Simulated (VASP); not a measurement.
Input of a VASP 6.6.1 run:

INCAR

```
PREC = Accurate
ENCUT = 500
EDIFF = 1E-7
ISMEAR = 0
SIGMA = 0.1
LREAL = False
LASPH = True
NELM = 120
ALGO = Normal
ISIF = 3
LWAVE = False
LCHARG = False
GGA = PE
IBRION = 2
NSW = 90
EDIFFG = -0.04
GGA_COMPAT = False
NELMIN = 4
```

The input KPOINTS:

```
Automatic mesh
0
Gamma
  4 4 4
```

The input POSCAR:

```
B2Te
1.0
    0.0000000000      3.5893792044      3.5893792044
    3.5893792044      0.0000000000      3.5893792044
    3.5893792044      3.5893792044      0.0000000000
B Te
4 2
Direct
    0.6250000000      0.6250000000      0.6250000000
    0.1250000000      0.6250000000      0.6250000000
    0.6250000000      0.6250000000      0.1250000000
    0.6250000000      0.1250000000      0.6250000000
    0.0000000000      0.0000000000      0.0000000000
    0.2500000000      0.2500000000      0.2500000000
```

Potentials or basis: VASP PAW PBE potentials, release 64 (B, Te).

Run with:

```console
$ cat potpaw_PBE.64/B/POTCAR potpaw_PBE.64/Te/POTCAR > POTCAR
$ mpirun -np 1 vasp_std > vasp.out
```

Question: Predict the relaxed cell.

Answer: a = 4.878 Å, b = 4.878 Å, c = 4.878 Å, α = 60.00°, β = 60.00°, γ = 60.00°.

Question: What does it give for the band gap on the k mesh?

Answer: Zero (bands 12 and 13 overlap by 2.95 eV).

Question: Estimate the space group after relaxing (to 0.1 Å).

Answer: Fd-3m (No. 227).

Question: Predict the relaxed volume.

Answer: 13.68 Å³/atom.

Final structure:
```cif
data_structure
_symmetry_space_group_name_H-M 'P 1'
_symmetry_Int_Tables_number 1
_cell_length_a 4.8775
_cell_length_b 4.8775
_cell_length_c 4.8775
_cell_angle_alpha 60.000
_cell_angle_beta 60.000
_cell_angle_gamma 60.000
_cell_volume 82.05
loop_
_atom_site_label
_atom_site_type_symbol
_atom_site_fract_x
_atom_site_fract_y
_atom_site_fract_z
_atom_site_occupancy
B1 B 0.62500 0.62500 0.62500 1
B2 B 0.12500 0.62500 0.62500 1
B3 B 0.62500 0.62500 0.12500 1
B4 B 0.62500 0.12500 0.62500 1
Te1 Te 0.00000 0.00000 0.00000 1
Te2 Te 0.25000 0.25000 0.25000 1
```

Caveat: the k points lie up to 0.39 Å⁻¹ apart in the final cell, too coarse for converged energies and pressures of a metal; spin-orbit coupling is left out, which moves the levels of the heavy elements.

The PBE cell relaxation behind this (6 atoms in its input) took 2.4 min (wall time) on one MPI rank of Intel Xeon 8259CL. The host was shared with other jobs.
